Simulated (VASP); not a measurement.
A run of VASP 6.6.1 is set up as follows.

File INCAR:

```
PREC = Accurate
ENCUT = 500
EDIFF = 1E-6
ISMEAR = 0
SIGMA = 0.15
LREAL = F
LASPH = T
NELM = 120
ALGO = Normal
ISIF = 2
LWAVE = F
LCHARG = F
GGA = PE
NBANDS = 26
GGA_COMPAT = F
```

Contents of KPOINTS:

```
regular mesh
0
Gamma
  4 4 4
```

Contents of POSCAR:

```
GaAsSe3
1.0
   -2.6098044567      2.6098044567      4.9011177818
    2.6098044567     -2.6098044567      4.9011177818
    2.6098044567      2.6098044567     -4.9011177818
Ga As Se
1 1 3
Direct
    0.0000000000      0.0000000000      0.0000000000
    0.2500000000      0.7500000000      0.5000000000
    0.6890146901      0.6890146901      0.0000000000
    0.3109853099      0.3109853099      0.0000000000
    0.7500000000      0.2500000000      0.5000000000
```

Potentials or basis: VASP PAW PBE potentials, release 64 (Ga_d, As, Se).

Launch:

```sh
$ cat potpaw_PBE.64/Ga_d/POTCAR potpaw_PBE.64/As/POTCAR potpaw_PBE.64/Se/POTCAR > POTCAR
$ mpirun -np 1 vasp_std > vasp.out
```

**Question.** Estimate the band gap on the k mesh.

**Answer.** Zero (bands 18 and 19 overlap by 1.05 eV).

**Question.** What does it give for the largest force?

**Answer.** 0.004 eV/Å.

**Question.** Estimate the pressure.

**Answer.** 0.4 GPa.

Stress tensor (GPa, compression positive):
```
0.25 0.00 0.00
0.00 0.25 0.00
0.00 0.00 0.67
```

Timing: the PBE single point behind this (5 atoms in its input) took 81 s of wall time on one MPI rank of Intel Xeon (Emerald Rapids). The host was shared with other jobs.
